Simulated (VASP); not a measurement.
# Ge (Fd-3m) in VASP: relaxation of cell and atoms with revPBE+D3(BJ)

Aim: the relaxation of cell and atoms of Ge with revPBE+D3(BJ).

All numbers are computed with VASP 6.6.1; they aren't measurements. Logs are shortened: lines on timing, memory, paths and dates and some standing lists are left out, and cuts for length are marked.

### Step 1. The cell of the first run

The structure is cubic, space group Fd-3m (No. 227). Conventional cell: a = 5.658 Å, b = 5.658 Å, c = 5.658 Å, α = 90.00°, β = 90.00°, γ = 90.00°. Ge (site symmetry -43m) has 4 Ge at 2.45 Å within 3.2 Å.

### Step 2. Relaxation of cell and atoms, revPBE+D3(BJ)

INCAR reads:

```
SYSTEM = Ge
PREC     = Accurate       ! precision mode
ENCUT    = 500            ! plane-wave cutoff, eV
EDIFF    = 1E-7           ! SCF threshold, eV
ISMEAR   = 0              ! smearing method
SIGMA    = 0.01           ! smearing width, eV
LREAL    = .FALSE.        ! projectors in reciprocal space
LASPH    = .TRUE.         ! aspherical terms in the spheres
NELM     = 120            ! most SCF steps
ALGO     = Normal         ! electronic algorithm
ISIF     = 3              ! what is computed and relaxed
LWAVE    = .FALSE.        ! write WAVECAR
LCHARG   = .FALSE.        ! write CHGCAR
GGA      = RE             ! functional
IVDW     = 12             ! dispersion correction
IBRION   = 2              ! ionic algorithm
NSW      = 80             ! ionic steps
EDIFFG   = -0.03          ! ionic threshold
GGA_COMPAT= .FALSE.      
NELMIN   = 4
```

KPOINTS reads:

```
Automatic mesh
0
G
  6 6 6
  0 0 0
```

POSCAR reads:

```
Ge
1.0
    0.0000000000      2.8289100000      2.8289100000
    2.8289100000      0.0000000000      2.8289100000
    2.8289100000      2.8289100000      0.0000000000
Ge
2
Direct
    0.0000000000      0.0000000000      0.0000000000
    0.2500000000      0.2500000000      0.2500000000
```

Potentials or basis: VASP PAW PBE potentials, release 64 (Ge_d).

On the command line:

```console
$ cat potpaw_PBE.64/Ge_d/POTCAR > POTCAR
$ mpirun -np 1 vasp_std > vasp.out
```

OUTCAR:

```text
SYSTEM = Ge
   PREC = Accurate
   ENCUT = 500
   EDIFF = 1E-7
   ISMEAR = 0
   LREAL = .FALSE.
   LASPH = .TRUE.
   NELM = 120
   ISIF = 3
   GGA = RE
   IVDW = 12
   IBRION = 2
   NSW = 80
   EDIFFG = -0.03
   NELMIN = 4
 IVDW          = 12

 ion  position               nearest neighbor table
   1  0.000  0.000  0.000-   2 2.45   2 2.45   2 2.45   2 2.45
   2  0.250  0.250  0.250-   1 2.45   1 2.45   1 2.45   1 2.45

  LATTYP: Found a face centered cubic cell.
 ALAT       =     5.6578200000

  Lattice vectors:

 A1 = (   0.0000000000,   2.8289100000,   2.8289100000)
 A2 = (   2.8289100000,   0.0000000000,   2.8289100000)
 A3 = (   2.8289100000,   2.8289100000,   0.0000000000)

Analysis of symmetry for initial positions (statically):
=====================================================================
 Subroutine PRICEL returns:
 Original cell was already a primitive cell.

 Routine SETGRP: Setting up the symmetry group for a
 face centered cubic supercell.

 Subroutine GETGRP returns: Found 48 space group operations
 (whereof 24 operations were pure point group operations)
 out of a pool of 48 trial point group operations.

The static configuration has the point symmetry T_d .
 The point group associated with its full space group is O_h .

Analysis of symmetry for dynamics (positions and initial velocities):
=====================================================================
 Subroutine PRICEL returns:
 Original cell was already a primitive cell.

 Routine SETGRP: Setting up the symmetry group for a
 face centered cubic supercell.

 Subroutine GETGRP returns: Found 48 space group operations
 (whereof 24 operations were pure point group operations)
 out of a pool of 48 trial point group operations.

The dynamic configuration has the point symmetry T_d .
 The point group associated with its full space group is O_h .

 Subroutine INISYM returns: Found 48 space group operations
 (whereof 24 operations are pure point group operations),
 and found     1 'primitive' translations

----------------------------------------------------------------------------------------

                                     Primitive cell

  volume of cell :      45.2780

  direct lattice vectors                    reciprocal lattice vectors
     0.000000000  2.828910000  2.828910000    -0.176746521  0.176746521  0.176746521
     2.828910000  0.000000000  2.828910000     0.176746521 -0.176746521  0.176746521
     2.828910000  2.828910000  0.000000000     0.176746521  0.176746521 -0.176746521

  length of vectors
     4.000682889  4.000682889  4.000682889     0.306133954  0.306133954  0.306133954

  position of ions in fractional coordinates (direct lattice)
     0.000000000  0.000000000  0.000000000
     0.250000000  0.250000000  0.250000000

  ion indices of the primitive-cell ions
   primitive index   ion index
                 1           1
                 2           2

----------------------------------------------------------------------------------------

 KPOINTS: Automatic mesh

Automatic generation of k-mesh.
 Grid dimensions read from file:
 generate k-points for:    6    6    6

 Generating k-lattice:

  Cartesian coordinates                     Fractional coordinates (reciprocal lattice)
    -0.029457753  0.029457753  0.029457753     0.166666667  0.000000000  0.000000000
     0.029457753 -0.029457753  0.029457753     0.000000000  0.166666667  0.000000000
     0.029457753  0.029457753 -0.029457753     0.000000000  0.000000000  0.166666667

  Length of vectors
[... 45 lines left out ...]
   NELM   =    120;   NELMIN=  4; NELMDL= -5     # of ELM steps
   EDIFF  = 0.1E-06   stopping-criterion for ELM
   LREAL  =      F    real-space projection
   EDIFFG = -.3E-01   stopping-criterion for IOM
   NSW    =     80    number of steps for IOM
   IBRION =      2    ionic relax: 0-MD 1-quasi-New 2-CG
   NFREE  =      1    steps in history (QN), initial steepest desc. (CG)
   ISIF   =      3    stress and relaxation
   ISYM   =      2    0-nonsym 1-usesym 2-fastsym
   POTIM  = 0.5000    time-step for ionic-motion
   TEBEG  =    0.0;   TEEND  =   0.0 temperature during run
   PSTRESS=    0.0 pullay stress
   NELECT =      28.0000    total number of electrons
   NUPDOWN=      -1.0000    fix difference up-down
   EMIN   =  10.00;   EMAX   =-10.00  energy-range for DOS
   EFERMI =   0.00;   METHOD = LEGACY
   ISMEAR =     0;   SIGMA  =   0.01  broadening in eV -4-tet -1-fermi 0-gaus
   EFERMI_NEDOS =   21; number of points for ismear=-14 and -15
   IALGO  =     38    algorithm
   IMIX   =      4    mixing-type and parameters
     AMIX     =   0.40;   BMIX     =  1.00
     AMIX_MAG =   1.60;   BMIX_MAG =  1.00
  volume/ion in A,a.u.               =      22.64       152.78
  Fermi-wavevector in a.u.,A,eV,Ry     =   1.394756  2.635708 26.468033  1.945346
  Thomas-Fermi vector in A             =   2.518275
   LORBIT       =      0    0 simple, 1 ext, 2 COOP (PROOUT), +10 PAW based schemes
   GGA     = RE    functional components
   LHFCALC =     F    Hartree Fock is set to
   AEXX    =    0.0000 exact exchange contribution
   IVDW    =    12    specifies the selected vdW correction
   LEPSILON=     F    determine dielectric tensor
   LRPA    =     F    only Hartree local field effects (RPA)
 conjugate gradient relaxation of ions
 non-spin polarized calculation
 Gauss-broadening in eV      SIGMA  =   0.01
  energy-cutoff  :      500.00
  volume of cell :       45.28
 maximum number of plane-waves:      1167
 NGX is ok and might be reduce to    30

--------------------------------------- Ionic step        1  -------------------------------------------

 number of electron      28.0000022 magnetization

 Free energy of the ion-electron system (eV)
  ---------------------------------------------------
  ext. energy  EPLUGINS =         0.00000000
  ---------------------------------------------------
  free energy    TOTEN  =        -8.37514060 eV

  energy without entropy =       -8.37514060  energy(sigma->0) =       -8.37514060

------------------------ aborting loop because EDIFF is reached ----------------------------------------

 Edisp (eV)   -1.14016

 E8    (eV) :    -0.8092

  FORCE on cell =-STRESS in cart. coord.  units (eV):
  Direction    XX          YY          ZZ          XY          YZ          ZX
  --------------------------------------------------------------------------------------
  -------------------------------------------------------------------------------------
  Total       0.13150     0.13150     0.13150     0.00000     0.00000    -0.00000
  in kB       4.65331     4.65331     4.65331     0.00000     0.00000    -0.00000
  external pressure =        4.65 kB  Pullay stress =        0.00 kB

 VOLUME and BASIS-vectors are now :
 -----------------------------------------------------------------------------
  energy-cutoff  :      500.00
  volume of cell :       45.28
      direct lattice vectors                 reciprocal lattice vectors
     0.000000000  2.828910000  2.828910000    -0.176746521  0.176746521  0.176746521
     2.828910000  0.000000000  2.828910000     0.176746521 -0.176746521  0.176746521
     2.828910000  2.828910000  0.000000000     0.176746521  0.176746521 -0.176746521

 POSITION                                       TOTAL-FORCE (eV/Angst)
 -----------------------------------------------------------------------------------
      0.00000      0.00000      0.00000        -0.000000     -0.000000     -0.000000
      1.41446      1.41446      1.41446         0.000000      0.000000      0.000000
 -----------------------------------------------------------------------------------
    total drift:                                0.000000     -0.000000      0.000000

  FREE ENERGIE OF THE ION-ELECTRON SYSTEM (eV)
  ---------------------------------------------------
  free  energy   TOTEN  =        -9.5152992099 eV

  energy  without entropy=       -9.5152992099  energy(sigma->0) =       -9.51529921

--------------------------------------- Ionic step        2  -------------------------------------------

 number of electron      28.0000014 magnetization

 Free energy of the ion-electron system (eV)
  ---------------------------------------------------
  ext. energy  EPLUGINS =         0.00000000
  ---------------------------------------------------
  free energy    TOTEN  =        -8.38663857 eV

  energy without entropy =       -8.38663350  energy(sigma->0) =       -8.38663604

 E-fermi :   5.0069     XC(G=0):  -9.7433

 val. band max:        4.9885482121   @ k =   0.0000   0.0000   0.0000
 cond. band min:       5.0224014597   @ k =   0.0000   0.0000   0.0000
 fundamental gap:      0.0338532475
 Fermi energy:         5.0068990850

 k-point     1 :       0.0000    0.0000    0.0000
  band No.  band energies     occupation
      1     -19.8327      2.00000
      2     -19.8327      2.00000
      3     -19.8327      2.00000
      4     -19.7978      2.00000
      5     -19.7978      2.00000
      6     -19.5928      2.00000
[... 313 lines left out ...]
      5     -19.6900      2.00000
      6     -19.6900      2.00000
[... 10 lines left out ...]
     17      11.5658      0.00000
     18      11.5658      0.00000

------------------------ aborting loop because EDIFF is reached ----------------------------------------

 Edisp (eV)   -1.12896

 E8    (eV) :    -0.8012

  FORCE on cell =-STRESS in cart. coord.  units (eV):
  Direction    XX          YY          ZZ          XY          YZ          ZX
  --------------------------------------------------------------------------------------
  -------------------------------------------------------------------------------------
  Total      -0.05705    -0.05705    -0.05705    -0.00000     0.00000    -0.00000
  in kB      -1.99960    -1.99960    -1.99960    -0.00000     0.00000    -0.00000
  external pressure =       -2.00 kB  Pullay stress =        0.00 kB

 VOLUME and BASIS-vectors are now :
 -----------------------------------------------------------------------------
  energy-cutoff  :      500.00
  volume of cell :       45.71
      direct lattice vectors                 reciprocal lattice vectors
     0.000000000  2.837883452  2.837883452    -0.176187644  0.176187644  0.176187644
     2.837883452 -0.000000000  2.837883452     0.176187644 -0.176187644  0.176187644
     2.837883452  2.837883452  0.000000000     0.176187644  0.176187644 -0.176187644

 POSITION                                       TOTAL-FORCE (eV/Angst)
 -----------------------------------------------------------------------------------
      2.83788      5.67577      2.83788        -0.000000     -0.000000     -0.000000
      1.41894      1.41894      1.41894         0.000000      0.000000      0.000000
 -----------------------------------------------------------------------------------
    total drift:                                0.000000     -0.000000      0.000000

  FREE ENERGIE OF THE ION-ELECTRON SYSTEM (eV)
  ---------------------------------------------------
  free  energy   TOTEN  =        -9.5156011389 eV

  energy  without entropy=       -9.5155960762  energy(sigma->0) =       -9.51559861

 reached required accuracy - stopping structural energy minimisation
```

Run time: 25 s. Hardware: 1 thread of Intel Xeon 8481C, shared host; peak memory 0.18 GiB.

What came out:

```
Free energy                           : -9.5156 eV
Relaxed volume                        : 22.86 Å³/atom
Relaxed cell                          : a = 4.013 Å, b = 4.013 Å, c = 4.013 Å, α = 60.00°, β = 60.00°, γ = 60.00°
Space group after relaxing (to 0.1 Å) : Fd-3m (No. 227)
Energy gained by relaxing             : 0.2 meV/atom
Ionic steps                           : 2
Pressure after relaxing               : -0.2 GPa
Band gap on the k mesh                : 0.03 eV
Dispersion energy per atom            : -0.564 eV
```

Step by step:
| step | energy change (eV) | largest force (eV/Å) | pressure (GPa) | volume (Å³) |
| --- | --- | --- | --- | --- |
| 1 | 0.0000 | 0.0000 | 0.47 | 45.28 |
| 2 | -0.0003 | 0.0000 | -0.20 | 45.71 |

Final structure:
```
Ge
1.0
     0.00000    2.83788    2.83788
     2.83788    0.00000    2.83788
     2.83788    2.83788    0.00000
Ge
2
Direct
  0.00000 0.00000 0.00000
  0.25000 0.25000 0.25000
```

Caveat: the PAW data sets were made with another functional, which shifts forces and pressure a little. Zero-point motion and thermal expansion aren't in these numbers.
